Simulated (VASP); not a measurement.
# Al2O3 (R-3) in VASP: notebook, part 2 of 2

VASP 6.6.1. Earlier steps stand in the parts before.

### 3 Single point, r2SCAN

This run uses another cell than the first one, of 8.92 Å³/atom.

The input, POSCAR:

```
Al2O3
1.0
    2.4009231859      1.3861736477      4.4684474854
   -2.4009231859      1.3861736477      4.4684474854
    0.0000000000     -2.7723472953      4.4684474854
Al O
4 6
Direct
    0.0000000000      0.0000000000      0.0000000000
    0.5000000000      0.5000000000      0.5000000000
    0.6932529983      0.6932529983      0.6932529983
    0.3067470017      0.3067470017      0.3067470017
    0.3962785774      0.1076569769      0.7205899625
    0.8923430231      0.2794100375      0.6037214226
    0.2794100375      0.6037214226      0.8923430231
    0.7205899625      0.3962785774      0.1076569769
    0.1076569769      0.7205899625      0.3962785774
    0.6037214226      0.8923430231      0.2794100375
```

The input, INCAR.step1:

```
SYSTEM = Al2O3
PREC = Accurate ; ENCUT = 660
ISMEAR = 0 ; SIGMA = 0.02
LREAL = .FALSE. ; LASPH = .TRUE.
NELM = 120 ; NBANDS = 35
GGA = PE ; ALGO = Normal
EDIFF = 1E-5 ; LWAVE = .TRUE.
LCHARG = .FALSE. ; GGA_COMPAT = .FALSE.
```

The input, INCAR.step2:

```
SYSTEM = Al2O3
PREC = Accurate ; ENCUT = 660
EDIFF = 1E-6 ; ISMEAR = 0
SIGMA = 0.02 ; LREAL = .FALSE.
LASPH = .TRUE. ; NELM = 120
ALGO = Normal ; ISIF = 2
LWAVE = .FALSE. ; LCHARG = .TRUE.
METAGGA = R2SCAN ; LMIXTAU = .TRUE.
LELF = .TRUE. ; LVHAR = .TRUE.
NBANDS = 35 ; ISTART = 1
GGA_COMPAT = .FALSE.
```

The input, KPOINTS:

```
Automatic mesh
0
G
  6 6 6
  0 0 0
```

Potentials or basis: VASP PAW PBE potentials, release 64 (Al, O).

The run is started by

```
$ cat potpaw_PBE.64/Al/POTCAR potpaw_PBE.64/O/POTCAR > POTCAR
$ cp INCAR.step1 INCAR
$ mpirun -np 1 vasp_std > vasp.out
$ cp INCAR.step2 INCAR
$ mpirun -np 1 vasp_std > vasp.out
```

OUTCAR:

```text
SYSTEM = Al2O3
   PREC = Accurate
   ENCUT = 660
   EDIFF = 1E-6
   ISMEAR = 0
   LREAL = .FALSE.
   LASPH = .TRUE.
   NELM = 120
   ISIF = 2
   METAGGA = R2SCAN
   ISTART = 1

 ion  position               nearest neighbor table
   1  0.000  0.000  0.000-   6 1.91   9 1.91   5 1.91  10 1.91   7 1.91   8 1.91   3 2.80   4 2.80
                             3 2.80   3 2.80   4 2.80   4 2.80
   2  0.500  0.500  0.500-   7 1.92   8 1.92   5 1.92  10 1.92   9 1.92   6 1.92   3 2.59   4 2.59
                             4 3.35   3 3.35   4 3.35   4 3.35   3 3.35   3 3.35
   3  0.693  0.693  0.693-   8 1.83   9 1.83   5 1.83  10 2.00   7 2.00   6 2.00   2 2.59   1 2.80
                             1 2.80   1 2.80   4 2.86   4 2.86   4 2.86   2 3.35   2 3.35   2 3.35
[... 1141 lines left out ...]
 VOLUME and BASIS-vectors are now :
 -----------------------------------------------------------------------------
  energy-cutoff  :      660.00
  volume of cell :       89.23
      direct lattice vectors                 reciprocal lattice vectors
     2.400923186  1.386173648  4.468447485     0.208253226  0.120235056  0.074597124
    -2.400923186  1.386173648  4.468447485    -0.208253226  0.120235056  0.074597124
     0.000000000 -2.772347295  4.468447485     0.000000000 -0.240470113  0.074597124

 POSITION                                       TOTAL-FORCE (eV/Angst)
 -----------------------------------------------------------------------------------
      0.00000      0.00000      0.00000         0.000000      0.000000      0.000000
      0.00000      0.00000      6.70267         0.000000      0.000000      0.000000
      0.00000      0.00000      9.29329         0.000000     -0.000000     -0.011149
      0.00000      0.00000      4.11205         0.000000      0.000000      0.011149
      0.69296     -1.29918      5.47173        -0.014661      0.018133     -0.016842
      1.47161     -0.04947      7.93361        -0.023034     -0.003630      0.016842
     -0.77865     -1.24971      7.93361         0.008373      0.021763      0.016842
      0.77865      1.24971      5.47173        -0.008373     -0.021763     -0.016842
     -1.47161      0.04947      5.47173         0.023034      0.003630     -0.016842
     -0.69296      1.29918      7.93361         0.014661     -0.018133      0.016842
 -----------------------------------------------------------------------------------
    total drift:                               -0.000000     -0.000000      0.000000

  FREE ENERGIE OF THE ION-ELECTRON SYSTEM (eV)
  ---------------------------------------------------
  free  energy   TOTEN  =       -95.5066946263 eV

  energy  without entropy=      -95.5066946263  energy(sigma->0) =      -95.50669463
```

Wall time 32 min (1 thread of AMD EPYC 9755, shared host); peak memory 0.4 GiB.

Results:

- Free energy: -95.5067 eV
- Pressure: -0.8 GPa
- Largest force: 0.029 eV/Å
- Band gap on the k mesh: 6.92 eV (least direct gap 6.93 eV)

Forces on the atoms (eV/Å):
```
Al   0.000  0.000  0.000
Al   0.000  0.000  0.000
Al   0.000  0.000 -0.011
Al   0.000  0.000  0.011
O   -0.015  0.018 -0.017
O   -0.023 -0.004  0.017
O    0.008  0.022  0.017
O   -0.008 -0.022 -0.017
O    0.023  0.004 -0.017
O    0.015 -0.018  0.017
```

Caveat: the PAW data sets were made with another functional, which shifts forces and pressure a little. A k mesh can miss the band edges.

### 4 Single point, r2SCAN

This run uses another cell than the first one, of 8.92 Å³/atom.

POSCAR is that of step 3.

The input, INCAR.step1:

```
SYSTEM = Al2O3
PREC     = Accurate       ! precision mode
ENCUT    = 660            ! plane-wave cutoff, eV
ISMEAR   = 0              ! smearing method
SIGMA    = 0.05           ! smearing width, eV
LREAL    = .False.        ! projectors in reciprocal space
LASPH    = .True.         ! aspherical terms in the spheres
NELM     = 120            ! most SCF steps
NBANDS   = 35             ! bands
GGA      = PE             ! functional
ALGO     = Normal         ! electronic algorithm
EDIFF    = 1E-5           ! SCF threshold, eV
LWAVE    = .True.         ! write WAVECAR
LCHARG   = .False.        ! write CHGCAR
GGA_COMPAT= .False.
```

The input, INCAR.step2:

```
SYSTEM = Al2O3
PREC     = Accurate       ! precision mode
ENCUT    = 660            ! plane-wave cutoff, eV
EDIFF    = 1E-6           ! SCF threshold, eV
ISMEAR   = 0              ! smearing method
SIGMA    = 0.05           ! smearing width, eV
LREAL    = .False.        ! projectors in reciprocal space
LASPH    = .True.         ! aspherical terms in the spheres
NELM     = 120            ! most SCF steps
ALGO     = Normal         ! electronic algorithm
ISIF     = 2              ! what is computed and relaxed
LWAVE    = .False.        ! write WAVECAR
LCHARG   = .False.        ! write CHGCAR
METAGGA  = R2SCAN         ! meta-GGA
LMIXTAU  = .True.       
NBANDS   = 35             ! bands
ISTART   = 1            
GGA_COMPAT= .False.
```

The input, KPOINTS:

```
Automatic mesh
0
Gamma
  6 6 6
  0 0 0
```

Potentials or basis: VASP PAW PBE potentials, release 64 (Al, O).

The run is started by

```
$ cat potpaw_PBE.64/Al/POTCAR potpaw_PBE.64/O/POTCAR > POTCAR
$ cp INCAR.step1 INCAR
$ mpirun -np 1 vasp_std > vasp.out
$ cp INCAR.step2 INCAR
$ mpirun -np 1 vasp_std > vasp.out
```

OUTCAR:

```text
SYSTEM = Al2O3
   PREC = Accurate
   ENCUT = 660
   EDIFF = 1E-6
   ISMEAR = 0
   LREAL = .False.
   LASPH = .True.
   NELM = 120
   ISIF = 2
   METAGGA = R2SCAN
   ISTART = 1

 ion  position               nearest neighbor table
   1  0.000  0.000  0.000-   6 1.91   9 1.91   5 1.91  10 1.91   7 1.91   8 1.91   3 2.80   4 2.80
                             3 2.80   3 2.80   4 2.80   4 2.80
   2  0.500  0.500  0.500-   7 1.92   8 1.92   5 1.92  10 1.92   9 1.92   6 1.92   3 2.59   4 2.59
                             4 3.35   3 3.35   4 3.35   4 3.35   3 3.35   3 3.35
   3  0.693  0.693  0.693-   8 1.83   9 1.83   5 1.83  10 2.00   7 2.00   6 2.00   2 2.59   1 2.80
                             1 2.80   1 2.80   4 2.86   4 2.86   4 2.86   2 3.35   2 3.35   2 3.35
   4  0.307  0.307  0.307-   7 1.83   6 1.83  10 1.83   5 2.00   8 2.00   9 2.00   2 2.59   1 2.80
                             1 2.80   1 2.80   3 2.86   3 2.86   3 2.86   2 3.35   2 3.35   2 3.35
   5  0.396  0.108  0.721-   3 1.83   1 1.91   2 1.92   4 2.00
   6  0.892  0.279  0.604-   4 1.83   1 1.91   2 1.92   3 2.00
   7  0.279  0.604  0.892-   4 1.83   1 1.91   2 1.92   3 2.00
   8  0.721  0.396  0.108-   3 1.83   1 1.91   2 1.92   4 2.00
   9  0.108  0.721  0.396-   3 1.83   1 1.91   2 1.92   4 2.00
  10  0.604  0.892  0.279-   4 1.83   1 1.91   2 1.92   3 2.00

  LATTYP: Found a trigonal (rhomboedric) cell.
 ALAT       =     5.2586055619
 COS(alpha) =     0.5830870991

  Lattice vectors:

 A1 = (   2.4009231859,   1.3861736477,   4.4684474854)
 A2 = (  -2.4009231859,   1.3861736477,   4.4684474854)
 A3 = (   0.0000000000,  -2.7723472953,   4.4684474854)

Analysis of symmetry for initial positions (statically):
=====================================================================
 Subroutine PRICEL returns:
 Original cell was already a primitive cell.

 Routine SETGRP: Setting up the symmetry group for a
 trigonal (rhombohedral) supercell.

 Subroutine GETGRP returns: Found  6 space group operations
 (whereof  6 operations were pure point group operations)
 out of a pool of 12 trial point group operations.

The static configuration has the point symmetry S_6 .

Analysis of symmetry for dynamics (positions and initial velocities):
[... 153 lines left out ...]
   LHFCALC =     F    Hartree Fock is set to
   AEXX    =    0.0000 exact exchange contribution
   IVDW    =     0    specifies the selected vdW correction
   LEPSILON=     F    determine dielectric tensor
   LRPA    =     F    only Hartree local field effects (RPA)
 non-spin polarized calculation
 Gauss-broadening in eV      SIGMA  =   0.05
  energy-cutoff  :      660.00
  volume of cell :       89.23
 maximum number of plane-waves:      3456
 NGX is ok and might be reduce to    48
   NGX = 21   NGY = 21   NGZ = 21

 number of electron      48.0000002 magnetization

 Free energy of the ion-electron system (eV)
  ---------------------------------------------------
  ext. energy  EPLUGINS =         0.00000000
  ---------------------------------------------------
  free energy    TOTEN  =       -95.50669463 eV

  energy without entropy =      -95.50669463  energy(sigma->0) =      -95.50669463

 E-fermi :   5.2208     XC(G=0): -11.8643

 val. band max:        4.9868373870   @ k =   0.1667   0.1667   0.1667
 cond. band min:      11.9055914581   @ k =   0.0000   0.0000   0.0000
 fundamental gap:      6.9187540711
 Fermi energy:         5.2208336950

 k-point     1 :       0.0000    0.0000    0.0000
  band No.  band energies     occupation
      1     -15.1633      2.00000
      2     -12.8260      2.00000
      3     -12.4970      2.00000
      4     -12.4970      2.00000
      5     -12.4871      2.00000
      6     -12.4871      2.00000
[... 901 lines left out ...]
     34      19.2432      0.00000
     35      19.8571      0.00000

 [... further k-points ...]
[... 5 lines left out ...]
  --------------------------------------------------------------------------------------
  -------------------------------------------------------------------------------------
  Total       -0.4161829     -0.4161829     -0.5051140      0.0000000     -0.0000000     -0.0000000
  in kB       -7.4729310     -7.4729310     -9.0697672      0.0000002     -0.0000000     -0.0000000
  external PRESSURE =      -8.0052097 kB  Pullay stress =       0.0000000 kB

 VOLUME and BASIS-vectors are now :
 -----------------------------------------------------------------------------
  energy-cutoff  :      660.00
  volume of cell :       89.23
      direct lattice vectors                 reciprocal lattice vectors
     2.400923186  1.386173648  4.468447485     0.208253226  0.120235056  0.074597124
    -2.400923186  1.386173648  4.468447485    -0.208253226  0.120235056  0.074597124
     0.000000000 -2.772347295  4.468447485     0.000000000 -0.240470113  0.074597124

 POSITION                                       TOTAL-FORCE (eV/Angst)
 -----------------------------------------------------------------------------------
      0.00000      0.00000      0.00000        -0.000000      0.000000     -0.000000
      0.00000      0.00000      6.70267        -0.000000      0.000000     -0.000000
      0.00000      0.00000      9.29329        -0.000000     -0.000000     -0.011149
      0.00000      0.00000      4.11205        -0.000000      0.000000      0.011149
      0.69296     -1.29918      5.47173        -0.014661      0.018133     -0.016842
      1.47161     -0.04947      7.93361        -0.023034     -0.003630      0.016842
     -0.77865     -1.24971      7.93361         0.008373      0.021763      0.016842
      0.77865      1.24971      5.47173        -0.008373     -0.021763     -0.016842
     -1.47161      0.04947      5.47173         0.023034      0.003630     -0.016842
     -0.69296      1.29918      7.93361         0.014661     -0.018133      0.016842
 -----------------------------------------------------------------------------------
    total drift:                               -0.000000     -0.000000      0.000000

  FREE ENERGIE OF THE ION-ELECTRON SYSTEM (eV)
  ---------------------------------------------------
  free  energy   TOTEN  =       -95.5066946263 eV

  energy  without entropy=      -95.5066946263  energy(sigma->0) =      -95.50669463
```

OUTCAR.step1:

```text
SYSTEM = Al2O3
   PREC = Accurate
   ENCUT = 660
   ISMEAR = 0
   LREAL = .False.
   LASPH = .True.
[... 1170 lines left out ...]
      0.77865      1.24971      5.47173         0.076927     -0.010413      0.196468
     -1.47161      0.04947      5.47173        -0.029445      0.071827      0.196468
     -0.69296      1.29918      7.93361         0.047481      0.061414     -0.196468
 -----------------------------------------------------------------------------------
    total drift:                               -0.000000     -0.000000      0.000000

  FREE ENERGIE OF THE ION-ELECTRON SYSTEM (eV)
  ---------------------------------------------------
  free  energy   TOTEN  =       -74.1296584819 eV

  energy  without entropy=      -74.1296584819  energy(sigma->0) =      -74.12965848
```

OSZICAR.step1:

```text
N       E                     dE             d eps       ncg     rms          rms(c)
DAV:   1     0.274553547710E+03    0.27455E+03   -0.28410E+04  2800   0.155E+03
DAV:   2    -0.661166484674E+02   -0.34067E+03   -0.32847E+03  3596   0.317E+02
DAV:   3    -0.821441501892E+02   -0.16028E+02   -0.15968E+02  3624   0.690E+01
DAV:   4    -0.822986150929E+02   -0.15446E+00   -0.15435E+00  3536   0.763E+00
DAV:   5    -0.823008810995E+02   -0.22660E-02   -0.22654E-02  3509   0.922E-01    0.175E+01
DAV:   6    -0.741266949207E+02    0.81742E+01   -0.27910E+01  3405   0.283E+01    0.602E+00
DAV:   7    -0.741190111542E+02    0.76838E-02   -0.89315E-01  3528   0.474E+00    0.332E+00
DAV:   8    -0.741236640070E+02   -0.46529E-02   -0.11900E-01  3437   0.257E+00    0.677E-01
DAV:   9    -0.741286834191E+02   -0.50194E-02   -0.25191E-02  3592   0.889E-01    0.324E-01
DAV:  10    -0.741295106284E+02   -0.82721E-03   -0.11423E-03  3077   0.210E-01    0.146E-01
DAV:  11    -0.741296381135E+02   -0.12749E-03   -0.54918E-04  3279   0.141E-01    0.460E-02
DAV:  12    -0.741296600424E+02   -0.21929E-04   -0.60595E-05  3157   0.449E-02    0.119E-02
DAV:  13    -0.741296584819E+02    0.15605E-05   -0.82511E-06  2407   0.168E-02
   1 F= -.74129658E+02 E0= -.74129658E+02  d E =-.691645E-11
```

Run time: 30 min. Hardware: 1 thread of AMD EPYC 9755, shared host; peak memory 0.38 GiB.

What came out:

```
Free energy            : -95.5067 eV
Pressure               : -0.8 GPa
Largest force          : 0.029 eV/Å
Band gap on the k mesh : 6.92 eV (least direct gap 6.93 eV)
```

Forces in eV/Å, atoms in the order of the input:
```
Al   0.000  0.000  0.000
Al   0.000  0.000  0.000
Al   0.000  0.000 -0.011
Al   0.000  0.000  0.011
O   -0.015  0.018 -0.017
O   -0.023 -0.004  0.017
O    0.008  0.022  0.017
O   -0.008 -0.022 -0.017
O    0.023  0.004 -0.017
O    0.015 -0.018  0.017
```

Stress tensor (GPa, compression positive):
```
-0.75  0.00  0.00
 0.00 -0.75  0.00
 0.00  0.00 -0.91
```

Caveat: the PAW data sets were made with another functional, which shifts forces and pressure a little.

### 5 Summary

| cell | smearing | gap on the mesh (eV) | pressure (GPa) | largest force (eV/Å) |
| --- | --- | --- | --- | --- |
| a = 5.252 Å, angles 54.3°, 10 atoms, atomic positions A | gaussian 0.1 eV | 6.96 | 0.0 | 0.02 |
| a = 5.259 Å, angles 54.3°, 10 atoms, atomic positions B | gaussian 0.02 eV | 6.92 | -0.8 | 0.03 |
| a = 5.259 Å, angles 54.3°, 10 atoms, atomic positions B | gaussian 0.05 eV | 6.92 | -0.8 | 0.03 |

Alike in all rows: task single point; level r2SCAN; potentials or basis VASP PAW PBE potentials, release 64 (Al, O); no spin polarisation; k mesh 6 × 6 × 6; cutoff (eV) 660.

Caveats: the PAW data sets were made with another functional, which shifts forces and pressure a little.

Absolute energies hang on the potentials; compare differences alone.
